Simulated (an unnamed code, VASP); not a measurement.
## Fe: VASP beside the unnamed code

INCAR

```
ALGO = Normal
EDIFF = 1E-6
ENCUT = 600
GGA = PE
GGA_COMPAT = False
ISIF = 2
ISMEAR = -1
ISPIN = 2
LASPH = True
LCHARG = False
LMAXMIX = 4
LORBIT = 11
LREAL = False
LWAVE = False
MAGMOM = 4 4
NBANDS = 19
NELM = 200
PREC = Accurate
SIGMA = 0.15
```

File KPOINTS:

```
k-points
0
Gamma
  3 3 3
```

The input POSCAR:

```
Fe
1.0
    2.4432590000      0.0441230000     -0.0493510000
    0.0441230000      2.5512330000     -0.0612550000
   -0.0493510000     -0.0612550000      2.5506820000
Fe
2
Direct
    0.2038690000      0.2301930000      0.1090670000
    0.6576360000      0.7262380000      0.5572440000
```

Input for the unnamed code:

```yaml
crystal:
  lattice:
  - [2.443259, 0.044123, -0.049351]
  - [0.044123, 2.551233, -0.061255]
  - [-0.049351, -0.061255, 2.550682]
  atoms:
  - symbol: Fe
    position: [0.203869, 0.230193, 0.109067]
    spin: 4.0
  - symbol: Fe
    position: [0.657636, 0.726238, 0.557244]
    spin: 4.0
kpoints:
  mp_grid:
    grid: [3, 3, 3]
    shift: [0, 0, 0]
hamiltonian:
  xc: pbe
  dispersion: none
  pseudopotentials:
    kind: all_electron
    lapw: {basis_error: 0.0001 eV}
magnetization: {spin_polarized: true}
scf:
  occupations: {method: fermi_dirac, width: 0.15}
  lower_state_search: 'off'
  convergence: {dr2_threshold: 2e-10 eV}
output: {forces: true, stress: true}
```

Alike in both runs: task single point; functional PBE; k mesh 3 × 3 × 3; occupations fermi-dirac, width 0.15 eV; collinear spin.

|  | VASP | unnamed code |
| --- | --- | --- |
| version | VASP 6.6.1 | unnamed-code development build |
| potentials or method | VASP PAW PBE potentials, release 64 (Fe), cutoff 600 eV | all-electron full-potential LAPW, scalar-relativistic |

The unnamed code gave:

| Quantity | Value |
| --- | --- |
| rms of the force components (eV/Å) | 1.834 |
| net moment per atom (μB) | 1.39 |
| size of the moment on the site where the two differ most (μB) | 1.38 |

Estimate VASP's values.

rms of the force components (eV/Å): 1.757; net moment per atom (μB): 1.39; size of the moment on the site where the two differ most (μB): 1.35.

Site moments also hang on the region over which each program counts them. Atom by atom the forces differ by 0.077 eV/Å (rms over components). The unnamed code ran all-electron here, and VASP with PAW potentials.

The k mesh is coarse, so the values compare programs but aren't converged.
